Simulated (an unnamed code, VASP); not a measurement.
# Two plane-wave programs on ZrSi2O6

```
Zr Si O
1.0
     3.57887    0.00000    0.00000
    -1.78944    3.09940    0.00000
     0.00000    0.00000    7.44422
Zr Si O
1 2 6
Direct
  0.00000 0.00000 0.00000
  0.33333 0.66667 0.64887
  0.66667 0.33333 0.35113
  0.33333 0.66667 0.89122
  0.66667 0.33333 0.58167
  0.00000 0.00000 0.28530
  0.00000 0.00000 0.71470
  0.33333 0.66667 0.41833
  0.66667 0.33333 0.10878
```

Alike in both runs: task relaxation of cell and atoms; functional PBE; k mesh 12 × 12 × 4; occupations gaussian, width 0.02 eV; no spin polarisation.

|  | VASP | unnamed code |
| --- | --- | --- |
| version | VASP 6.6.1 | unnamed code |
| potentials or method | VASP PAW PBE potentials, release 64 (Zr_sv, Si, O) | scalar-relativistic, plane waves, PAW |
| plane-wave cutoff (eV) | 600 | 420 |
| valence electrons in the cell | 56 | 56 |

```csv
,VASP,unnamed code,unnamed code less VASP
"gap on the k mesh at the Fermi level, each at its own relaxed structure (eV)",1.68,1.71,+0.027
relaxed volume (Å³/atom),9.18,9.19,+0.009
relaxed length of the cell vector where the two differ most in proportion (Å),7.469,7.448,-0.0201
```

Time and hardware:

|  | VASP | unnamed code |
| --- | --- | --- |
| wall time | not given | 67 s |
| run on | 1 core | 1 thread |
| processor | AMD EPYC 7R13 (Zen 3) | Intel Xeon at 2.7 GHz |
| launch command | `mpirun -np 1 vasp_std > vasp.out` | `dft run input.yaml --threads 1 --pin off --max-ram 2560MiB --backend cpu --events-out ev --progress --plain --runs-dir out` |

Each time is that of a single run on a shared host, so it is rough. The unnamed code's time covers its whole relaxation, of 4 steps. The unnamed code was a development build. These times show the scale of the cost.
